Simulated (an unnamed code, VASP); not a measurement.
TaSi2 in VASP and in the unnamed code

File INCAR:

```
SYSTEM = TaSi2
PREC = Accurate
ENCUT = 520
EDIFF = 1E-8
ISMEAR = -1
SIGMA = 0.02
LREAL = .False.
LASPH = .True.
NELM = 80
ALGO = Normal
ISIF = 2
LWAVE = .False.
LCHARG = .False.
GGA = PE
LEFG = .True.
NBANDS = 38
```

KPOINTS

```
regular mesh
0
Gamma
  11 11 7
  0 0 0
```

The input POSCAR:

```
TaSi2
1.0
    4.7839004637      0.0000000000      0.0000000000
   -2.3919502318      4.1429793307      0.0000000000
    0.0000000000      0.0000000000      6.5700000000
Ta Si
3 6
Direct
    0.5000000000      0.0000000000      0.0000000000
    0.5000000000      0.5000000000      0.6666666667
    0.0000000000      0.5000000000      0.3333333333
    0.1589700000      0.3179400000      0.0000000000
    0.8410300000      0.1589700000      0.6666666667
    0.6820600000      0.8410300000      0.3333333333
    0.8410300000      0.6820600000      0.0000000000
    0.1589700000      0.8410300000      0.6666666667
    0.3179400000      0.1589700000      0.3333333333
```

Input for the unnamed code:

```yaml
crystal:
  lattice:
    - [4.7839004637, 0.0, 0.0]
    - [-2.3919502318, 4.1429793307, 0.0]
    - [0.0, 0.0, 6.57]
  atoms:
    - { symbol: Ta, position: [0.5, 0.0, 0.0] }
    - { symbol: Ta, position: [0.5, 0.5, 0.6666666667] }
    - { symbol: Ta, position: [0.0, 0.5, 0.3333333333] }
    - { symbol: Si, position: [0.15897, 0.31794, 0.0] }
    - { symbol: Si, position: [0.84103, 0.15897, 0.6666666667] }
    - { symbol: Si, position: [0.68206, 0.84103, 0.3333333333] }
    - { symbol: Si, position: [0.84103, 0.68206, 0.0] }
    - { symbol: Si, position: [0.15897, 0.84103, 0.6666666667] }
    - { symbol: Si, position: [0.31794, 0.15897, 0.3333333333] }
kpoints:
  mp_grid: { grid: [11, 11, 7] }
scf:
  occupations: { method: fermi_dirac, width: 0.02 }
hamiltonian:
  xc: pbe
  pseudopotentials: { kind: paw }
output:
  forces: true
  stress: true
  populations: true
  efg: { quadrupole_moments_barn: { Ta: 3.17 }, contact_densities: true }
  write_density: true
  write_potential: true
  elf: true
  volumetric_format: npy
```

Alike in both runs: task electric field gradients; functional PBE; k mesh 11 × 11 × 7; occupations fermi-dirac, width 0.02 eV; no spin polarisation.

```csv
,VASP,unnamed code
version,VASP 6.6.1,unnamed code
potentials or method,"VASP PAW PBE potentials, release 64 (Ta_pv, Si)","plane-wave PAW, scalar-relativistic"
plane-wave cutoff (eV),520,420
valence electrons in the cell,57,63
```

```tsv
	VASP	unnamed code	unnamed code less VASP
pressure (GPa)	2.6	2.5	-0.10
traceless stress, the component that is largest in VASP (GPa)	0.67	0.66	-0.010
rms of the force components (eV/Å)	0.005	0.003	-0.0021
size of Vzz on the site where it differs most (V/Å²)	55.8	65.8	+9.98
```

Atom by atom the forces differ by 0.002 eV/Å (rms over components). With one functional, cell and mesh, what is left measures potentials, basis and numerics. VASP's potentials hold 57 valence electrons a cell and the unnamed code's 63, so a difference there can come from the potentials and not from the codes.

Spin-orbit coupling is off throughout.

Cost of the runs:

|  | VASP | unnamed code |
| --- | --- | --- |
| wall time | not given | 8.4 s |
| run on | 1 core | 4 threads |
| processor | Intel Xeon 6975P-C (Granite Rapids) | Intel Xeon Platinum 8488C (Sapphire Rapids) |
| launch command | `mpirun -np 1 vasp_std > vasp.out` | `dft run input.yaml --threads 4 --pin off --max-ram 8192MiB --backend cpu --events-out ev --progress --plain --runs-dir out` |

Each run was timed once on a host shared with other jobs, which can slow it. A time includes anything else that the run computed. The unnamed code was a development build. These times show the scale of the cost.
